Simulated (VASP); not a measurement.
Input of a VASP 6.6.1 run:

Contents of POSCAR:

```
Ag2ClF
1.0
    1.9036517677      1.0990738605      5.2195387457
   -1.9036517677      1.0990738605      5.2195387457
    0.0000000000     -2.1981477210      5.2195387457
F Cl Ag
1 1 2
Direct
    1.0000000000      0.0000000000      0.0000000000
    0.5000000000      0.5000000000      0.5000000000
    0.2656404912      0.2656404912      0.2656404912
    0.7343595088      0.7343595088      0.7343595088
```

Contents of INCAR.step1:

```
ALGO = Normal ; EDIFF = 1E-5
ENCUT = 770 ; GGA = PE
GGA_COMPAT = F ; ISMEAR = -1
LASPH = T ; LCHARG = F
LREAL = F ; LWAVE = T
NBANDS = 34 ; NELM = 120
PREC = Accurate ; SIGMA = 0.02
```

Contents of INCAR.step2:

```
ALGO = Normal ; EDIFF = 1E-6
ENCUT = 770 ; GGA_COMPAT = F
ISIF = 2 ; ISMEAR = -1
ISTART = 1 ; LASPH = T
LCHARG = F ; LMIXTAU = T
LREAL = F ; LWAVE = F
METAGGA = R2SCAN ; NBANDS = 34
NELM = 120 ; PREC = Accurate
SIGMA = 0.02
```

KPOINTS

```
k-points
0
Gamma
  6 6 6
```

Potentials or basis: VASP PAW PBE potentials, release 64 (F, Cl, Ag_sv_GW).

The run is started by

```console
$ cat potpaw_PBE.64/F/POTCAR potpaw_PBE.64/Cl/POTCAR potpaw_PBE.64/Ag_sv_GW/POTCAR > POTCAR
$ cp INCAR.step1 INCAR
$ mpirun -np 1 vasp_std > vasp.out
$ cp INCAR.step2 INCAR
$ mpirun -np 1 vasp_std > vasp.out
```

Question: Estimate the pressure.

Answer: 4.6 GPa.

Question: Predict the band gap on the k mesh.

Answer: 0.28 eV.

Forces on the atoms (eV/Å):
```
F    0.000  0.000  0.000
Cl   0.000  0.000  0.000
Ag   0.000  0.000 -0.007
Ag   0.000  0.000  0.007
```

Caveat: the cell stands under pressure; semilocal functionals underestimate gaps, and a narrow one can read as zero; the PAW data sets were made with another functional, which shifts forces and pressure a little.

The r2SCAN single point behind this (4 atoms in its input) took 12 min (wall time) on one MPI rank of Intel Xeon Platinum 8488C (Sapphire Rapids). The host was shared with other jobs, which can slow a run.
